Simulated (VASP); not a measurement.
# LiMo2 (Pmma) in VASP: single point with PBE

Aim: the single point of LiMo2 with PBE.

Program: VASP 6.6.1. These are calculated values, not measurements. Logs are shortened: lines on timing, memory, paths and dates and some standing lists are left out, and cuts for length are marked.

## 1. The cell of the first run

Symmetry: Pmma, No. 51, orthorhombic system. The conventional cell has a = 4.972 Å, b = 4.959 Å, c = 4.802 Å, α = 90.00°, β = 90.00°, γ = 90.00°. Within 3.3 Å of Li (site symmetry 2/m) lie 2 Li at 2.49 Å and 8 Mo at 2.89 to 3.04 Å. Mo (site symmetry m) has 4 Mo at 2.42 to 2.54 Å and 4 Li at 2.89 to 3.04 Å within 3.2 Å.

The cell was generated, and may not be a known phase.

## 2. Single point, PBE

INCAR reads:

```
SYSTEM = LiMo2
  PREC = Accurate
  ENCUT = 520
  EDIFF = 1E-6
  ISMEAR = 0
  SIGMA = 0.1
  LREAL = .False.
  LASPH = .True.
  NELM = 60
  ALGO = Fast
  ISIF = 2
  LWAVE = .False.
  LCHARG = .True.
  GGA = PE
  LELF = .True.
  LVHAR = .True.
  NBANDS = 40
```

KPOINTS reads:

```
regular mesh
0
Gamma
  4 4 4
  0 0 0
```

POSCAR reads:

```
LiMo2
1.0
    4.9724553213      0.0000000000      0.0000000000
    0.0000000000      4.9588624897      0.0000000000
    0.0000000000      0.0000000000      4.8021003064
Li Mo
2 4
Direct
    0.0000000000      0.5000000000      0.0000000000
    0.5000000000      0.5000000000      0.0000000000
    0.7500000000      0.2561686351      0.4808685785
    0.7500000000      0.7438313649      0.4808685785
    0.2500000000      0.2561686351      0.5191314215
    0.2500000000      0.7438313649      0.5191314215
```

Potentials or basis: VASP PAW PBE potentials, release 64 (Li_sv, Mo_sv).

Started as:

```console
cat potpaw_PBE.64/Li_sv/POTCAR potpaw_PBE.64/Mo_sv/POTCAR > POTCAR
mpirun -np 1 vasp_std > vasp.out
```

OUTCAR:

```text
SYSTEM = LiMo2
   PREC = Accurate
   ENCUT = 520
   EDIFF = 1E-6
   ISMEAR = 0
   LREAL = .False.
   LASPH = .True.
   NELM = 60
   ISIF = 2
   GGA = PE

 ion  position               nearest neighbor table
   1  0.000  0.500  0.000-   2 2.49   2 2.49   4 2.89   5 2.89   6 2.89   3 2.89   5 3.04   3 3.04
                             4 3.04   6 3.04
   2  0.500  0.500  0.000-   1 2.49   1 2.49   4 2.89   5 2.89   6 2.89   3 2.89   5 3.04   3 3.04
                             4 3.04   6 3.04
   3  0.750  0.256  0.481-   4 2.42   5 2.49   5 2.49   4 2.54   1 2.89   2 2.89   1 3.04   2 3.04
                             6 3.47   6 3.47
   4  0.750  0.744  0.481-   3 2.42   6 2.49   6 2.49   3 2.54   2 2.89   1 2.89   2 3.04   1 3.04
                             5 3.47   5 3.47
   5  0.250  0.256  0.519-   6 2.42   3 2.49   3 2.49   6 2.54   1 2.89   2 2.89   1 3.04   2 3.04
                             4 3.47   4 3.47
   6  0.250  0.744  0.519-   5 2.42   4 2.49   4 2.49   5 2.54   2 2.89   1 2.89   2 3.04   1 3.04
                             3 3.47   3 3.47

  LATTYP: Found a simple orthorhombic cell.
 ALAT       =     4.8021003064
 B/A-ratio  =     1.0326445041
 C/A-ratio  =     1.0354751055

  Lattice vectors:

 A1 = (   0.0000000000,   0.0000000000,  -4.8021003064)
 A2 = (   0.0000000000,   4.9588624897,   0.0000000000)
 A3 = (   4.9724553213,   0.0000000000,   0.0000000000)

Analysis of symmetry for initial positions (statically):
=====================================================================
 Subroutine PRICEL returns:
 Original cell was already a primitive cell.

 Routine SETGRP: Setting up the symmetry group for a
 simple orthorhombic supercell.

 Subroutine GETGRP returns: Found  8 space group operations
 (whereof  4 operations were pure point group operations)
 out of a pool of  8 trial point group operations.

The static configuration has the point symmetry C_2h.
 The point group associated with its full space group is D_2h.

Analysis of symmetry for dynamics (positions and initial velocities):
=====================================================================
 Subroutine PRICEL returns:
 Original cell was already a primitive cell.

 Routine SETGRP: Setting up the symmetry group for a
 simple orthorhombic supercell.

 Subroutine GETGRP returns: Found  8 space group operations
 (whereof  4 operations were pure point group operations)
 out of a pool of  8 trial point group operations.

The dynamic configuration has the point symmetry C_2h.
 The point group associated with its full space group is D_2h.

 Subroutine INISYM returns: Found  8 space group operations
 (whereof  4 operations are pure point group operations),
 and found     1 'primitive' translations

----------------------------------------------------------------------------------------

                                     Primitive cell

  volume of cell :     118.4089

  direct lattice vectors                    reciprocal lattice vectors
     4.972455321  0.000000000  0.000000000     0.201107890  0.000000000  0.000000000
     0.000000000  4.958862490  0.000000000     0.000000000  0.201659151  0.000000000
     0.000000000  0.000000000  4.802100306     0.000000000  0.000000000  0.208242214

  length of vectors
     4.972455321  4.958862490  4.802100306     0.201107890  0.201659151  0.208242214

  position of ions in fractional coordinates (direct lattice)
     0.000000000  0.500000000  0.000000000
     0.500000000  0.500000000  0.000000000
     0.750000000  0.256168635  0.480868579
     0.750000000  0.743831365  0.480868579
     0.250000000  0.256168635  0.519131421
     0.250000000  0.743831365  0.519131421

  ion indices of the primitive-cell ions
   primitive index   ion index
                 1           1
                 2           2
                 3           3
                 4           4
                 5           5
                 6           6

----------------------------------------------------------------------------------------

 KPOINTS: regular mesh

Automatic generation of k-mesh.
 Grid dimensions read from file:
 generate k-points for:    4    4    4

 Generating k-lattice:

  Cartesian coordinates                     Fractional coordinates (reciprocal lattice)
     0.050276973  0.000000000  0.000000000     0.250000000  0.000000000  0.000000000
     0.000000000  0.050414788  0.000000000     0.000000000  0.250000000  0.000000000
     0.000000000  0.000000000  0.052060554     0.000000000  0.000000000  0.250000000

  Length of vectors
     0.050276973  0.050414788  0.052060554

  Shift w.r.t. Gamma in fractional coordinates (k-lattice)
     0.000000000  0.000000000  0.000000000

 Subroutine IBZKPT returns following result:
 ===========================================

 Found     27 irreducible k-points:

 Following reciprocal coordinates:
            Coordinates               Weight
  0.000000  0.000000  0.000000      1.000000
  0.250000  0.000000  0.000000      2.000000
  0.500000  0.000000  0.000000      1.000000
  0.000000  0.250000  0.000000      2.000000
  0.250000  0.250000  0.000000      4.000000
  0.500000  0.250000  0.000000      2.000000
[... 16 lines left out ...]
  0.250000  0.250000  0.500000      4.000000
  0.500000  0.250000  0.500000      2.000000
 [... further k-points ...]
   k-points           NKPTS =     27   k-points in BZ     NKDIM =     27   number of bands    NBANDS=     40
   number of dos      NEDOS =    301   number of ions     NIONS =      6
   total plane-waves  NPLWV =  57600
   dimension x,y,z NGX =    40 NGY =   40 NGZ =   36
   dimension x,y,z NGXF=    80 NGYF=   80 NGZF=   72
   ions per type =               2   4
   NGX,Y,Z   is equivalent  to a cutoff of  13.37, 13.41, 12.46 a.u.
   NGXF,Y,Z  is equivalent  to a cutoff of  26.75, 26.82, 24.93 a.u.
 SYSTEM =  LiMo2
   PREC   = accura    normal or accurate (medium, high low for compatibility)
   ISTART =      0    job   : 0-new  1-cont  2-samecut
   ICHARG =      2    charge: 1-file 2-atom 10-const
   ISPIN  =      1    spin polarized calculation?
   LNONCOLLINEAR =      F non collinear calculations
   LSORBIT =      F    spin-orbit coupling
   LASPH  =      T    aspherical Exc in radial PAW
   ENCUT  =  520.0 eV  38.22 Ry    6.18 a.u.   9.25  9.22  8.93*2*pi/ulx,y,z
   NELM   =     60;   NELMIN=  2; NELMDL= -5     # of ELM steps
   EDIFF  = 0.1E-05   stopping-criterion for ELM
   LREAL  =      F    real-space projection
   EDIFFG = 0.1E-04   stopping-criterion for IOM
   NSW    =      0    number of steps for IOM
   IBRION =     -1    ionic relax: 0-MD 1-quasi-New 2-CG
   NFREE  =      0    steps in history (QN), initial steepest desc. (CG)
   ISIF   =      2    stress and relaxation
   ISYM   =      2    0-nonsym 1-usesym 2-fastsym
   POTIM  = 0.5000    time-step for ionic-motion
   TEBEG  =    0.0;   TEEND  =   0.0 temperature during run
   PSTRESS=    0.0 pullay stress
   NELECT =      62.0000    total number of electrons
   NUPDOWN=      -1.0000    fix difference up-down
   EMIN   =  10.00;   EMAX   =-10.00  energy-range for DOS
   EFERMI =   0.00;   METHOD = LEGACY
   ISMEAR =     0;   SIGMA  =   0.10  broadening in eV -4-tet -1-fermi 0-gaus
   EFERMI_NEDOS =   21; number of points for ismear=-14 and -15
   IALGO  =     68    algorithm
   IMIX   =      4    mixing-type and parameters
     AMIX     =   0.40;   BMIX     =  1.00
     AMIX_MAG =   1.60;   BMIX_MAG =  1.00
  volume/ion in A,a.u.               =      19.73       133.18
  Fermi-wavevector in a.u.,A,eV,Ry     =   1.319504  2.493501 23.688974  1.741090
  Thomas-Fermi vector in A             =   2.449397
   LORBIT       =      0    0 simple, 1 ext, 2 COOP (PROOUT), +10 PAW based schemes
   GGA     = PE    functional components
   LHFCALC =     F    Hartree Fock is set to
   AEXX    =    0.0000 exact exchange contribution
   IVDW    =     0    specifies the selected vdW correction
   LEPSILON=     F    determine dielectric tensor
   LRPA    =     F    only Hartree local field effects (RPA)
 non-spin polarized calculation
 RMM-DIIS sequential band-by-band and
 Gauss-broadening in eV      SIGMA  =   0.10
  energy-cutoff  :      520.00
  volume of cell :      118.41
 maximum number of plane-waves:      3206
 NGX is ok and might be reduce to    40

 number of electron      62.0000000 magnetization

 Free energy of the ion-electron system (eV)
  ---------------------------------------------------
  ext. energy  EPLUGINS =         0.00000000
  ---------------------------------------------------
  free energy    TOTEN  =       -40.77708609 eV

  energy without entropy =      -40.75249870  energy(sigma->0) =      -40.76479240

 E-fermi :   5.6511     XC(G=0): -10.1707

 val. band max:        5.6294163394   @ k =   0.5000   0.0000   0.0000
 cond. band min:       5.6743883152   @ k =   0.2500   0.5000   0.0000
 fundamental gap:      0.0449719758
 Fermi energy:         5.6511492020

 k-point     1 :       0.0000    0.0000    0.0000
  band No.  band energies     occupation
      1     -55.0929      2.00000
      2     -54.7902      2.00000
      3     -54.7591      2.00000
      4     -54.4684      2.00000
      5     -39.5994      2.00000
      6     -39.5458      2.00000
[... 32 lines left out ...]
     39       9.2099      0.00000
     40       9.3749      0.00000

 k-point     2 :       0.2500    0.0000    0.0000
  band No.  band energies     occupation
      1     -55.0498      2.00000
      2     -54.8358      2.00000
      3     -54.7177      2.00000
      4     -54.5121      2.00000
      5     -39.5915      2.00000
      6     -39.5537      2.00000
[... 32 lines left out ...]
     39       9.4280      0.00000
     40       9.4895      0.00000

 k-point     3 :       0.5000    0.0000    0.0000
  band No.  band energies     occupation
      1     -54.9441      2.00000
      2     -54.9441      2.00000
      3     -54.6161      2.00000
      4     -54.6161      2.00000
      5     -39.5727      2.00000
      6     -39.5727      2.00000
[... 32 lines left out ...]
     39       9.1359      0.00000
     40       9.1359      0.00000

 k-point     4 :       0.0000    0.2500    0.0000
  band No.  band energies     occupation
      1     -55.0490      2.00000
      2     -54.8059      2.00000
      3     -54.7480      2.00000
      4     -54.5133      2.00000
      5     -39.5994      2.00000
      6     -39.5458      2.00000
[... 32 lines left out ...]
     39       9.4593      0.00000
     40       9.5354      0.00000
[... 772 lines left out ...]
     39       8.5791      0.00000
     40       9.1265      0.00000

 k-point    23 :       0.2500    0.2500    0.5000
  band No.  band energies     occupation
      1     -55.0062      2.00000
      2     -54.7933      2.00000
      3     -54.7642      2.00000
      4     -54.5574      2.00000
      5     -39.5918      2.00000
      6     -39.5537      2.00000
[... 32 lines left out ...]
     39       9.0520      0.00000
     40       9.2188      0.00000

 k-point    24 :       0.5000    0.2500    0.5000
  band No.  band energies     occupation
      1     -54.9010      2.00000
      2     -54.9010      2.00000
      3     -54.6619      2.00000
      4     -54.6619      2.00000
      5     -39.5728      2.00000
      6     -39.5728      2.00000
[... 32 lines left out ...]
     39       8.2069      0.00000
     40       8.2071      0.00000

 [... further k-points ...]

------------------------ aborting loop because EDIFF is reached ----------------------------------------

  FORCE on cell =-STRESS in cart. coord.  units (eV):
  Direction    XX          YY          ZZ          XY          YZ          ZX
  --------------------------------------------------------------------------------------
  -------------------------------------------------------------------------------------
  Total        0.4515165      0.5329005     -0.0354452      0.0000000      0.0000000     -0.0000000
  in kB        6.1094205      7.2106187     -0.4796051      0.0000000      0.0000000     -0.0000000
  external PRESSURE =       4.2801447 kB  Pullay stress =       0.0000000 kB

 VOLUME and BASIS-vectors are now :
 -----------------------------------------------------------------------------
  energy-cutoff  :      520.00
  volume of cell :      118.41
      direct lattice vectors                 reciprocal lattice vectors
     4.972455321  0.000000000  0.000000000     0.201107890  0.000000000  0.000000000
     0.000000000  4.958862490  0.000000000     0.000000000  0.201659151  0.000000000
     0.000000000  0.000000000  4.802100306     0.000000000  0.000000000  0.208242214

 POSITION                                       TOTAL-FORCE (eV/Angst)
 -----------------------------------------------------------------------------------
      0.00000      2.47943      0.00000        -0.000000      0.000000      0.000000
      2.48623      2.47943      0.00000        -0.000000      0.000000      0.000000
      3.72934      1.27031      2.30918         0.000000     -0.046107      0.017377
      3.72934      3.68856      2.30918         0.000000      0.046107      0.017377
      1.24311      1.27031      2.49292        -0.000000     -0.046107     -0.017377
      1.24311      3.68856      2.49292        -0.000000      0.046107     -0.017377
 -----------------------------------------------------------------------------------
    total drift:                               -0.000000     -0.000000     -0.000000

  FREE ENERGIE OF THE ION-ELECTRON SYSTEM (eV)
  ---------------------------------------------------
  free  energy   TOTEN  =       -40.7770860947 eV

  energy  without entropy=      -40.7524987043  energy(sigma->0) =      -40.76479240
```

Wall time 3 min (1 thread of Intel Xeon 6975P-C (Granite Rapids), shared host); peak memory 0.28 GiB.

What came out:

| Item | Value |
| --- | --- |
| Free energy | -40.7771 eV |
| Largest force | 0.049 eV/Å |
| Band gap on the k mesh | zero (bands 31 and 32 overlap by 1.61 eV) |

Forces in eV/Å, atoms in the order of the input:
```
Li   0.000  0.000  0.000
Li   0.000  0.000  0.000
Mo   0.000 -0.046  0.017
Mo   0.000  0.046  0.017
Mo   0.000 -0.046 -0.017
Mo   0.000  0.046 -0.017
```

Caveat: the cutoff is under 1.25 times the usual one of these potentials, so pressure, stress and relaxed cells hold a basis-set (Pulay) error.

The gap in the log of VASP goes by the Fermi energy; the results here count the filled bands.